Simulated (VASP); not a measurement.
**LiBeF3: elastic constants with PBE**

The system is LiBeF3.

```
Li Be F
1.0
     3.54620    0.00000    0.00000
     0.00000    3.54620    0.00000
     0.00000    0.00000    3.54620
Li Be F
1 1 3
Direct
  0.00000 0.00000 0.00000
  0.50000 0.50000 0.50000
  0.50000 0.50000 0.00000
  0.50000 0.00000 0.50000
  0.00000 0.50000 0.50000
```

| Quantity | Value |
| --- | --- |
| Program | VASP 6.6.1 |
| Task | elastic constants |
| Functional | PBE |
| Potentials or basis | VASP PAW PBE potentials, release 64 (Li_sv, Be, F) |
| Cutoff | 600 eV |
| k mesh | 6 × 6 × 6 |
| Occupations | gaussian, width 0.01 eV |
| Spin | no spin polarisation |
| Dipole correction | no |
| Ions in elastic constants | relaxed |
| Further INCAR settings | ALGO = Normal; EDIFF = 1e-08; IBRION = 6; POTIM = 0.015; NSW = 1; ISIF = 3 |

```
Elastic constants C11, C12, C44                         : 110, 75, 74 GPa
Voigt bulk modulus                                      : 87 GPa
Highest phonon frequency at Γ, LO-TO splitting left out : 468 cm⁻¹
Most unstable mode                                      : 219i cm⁻¹
```

Phonon frequencies in cm⁻¹ (negative: imaginary):
```
              q point                                               frequencies
(0.000, 0.000, 0.000)  -219 -219 -219 0 0 0 135 135 135 207 207 207 468 468 468
```

Elastic tensor in Voigt notation (GPa, in the Cartesian axes of the cell as first typed):
```
110  75  75   0   0   0
 75 110  75   0   0   0
 75  75 110   0   0   0
  0   0   0  74   0   0
  0   0   0   0  74   0
  0   0   0   0   0  74
```

Clamped-ion elastic tensor (GPa):
```
110  75  75   0   0   0
 75 110  75   0   0   0
 75  75 110   0   0   0
  0   0   0  74   0   0
  0   0   0   0  74   0
  0   0   0   0   0  74
```

Wall time 6.1 min on 1 thread of Intel(R) Xeon(R) Platinum 8488C (Sapphire Rapids), with other jobs on the host, peak memory 0.24 GiB.

On the elastic constants: the cell is under a tension of 4.4 GPa (a pressure of −4.4 GPa), the mean of the first three numbers on the first "in kB" line of OUTCAR. By convention, VASP's IBRION = 6 tables give the curvature of the energy in logarithmic strain, while the moduli and stability follow from the slopes of stress against strain. In a stressed cell the two differ by the pressure in the nine constants of the upper-left block (C11, C12, …, C33). So 4.4 GPa was taken from those nine, and the others, such as C44, are unchanged. That makes C11 110 GPa in place of 115, and the Voigt bulk modulus 87 GPa in place of 91.

Caveat: the cell is under stress, which shifts elastic constants; the cutoff is under 1.25 times the usual one of these potentials, so pressure, stress and relaxed cells hold a basis-set (Pulay) error; some modes are imaginary.
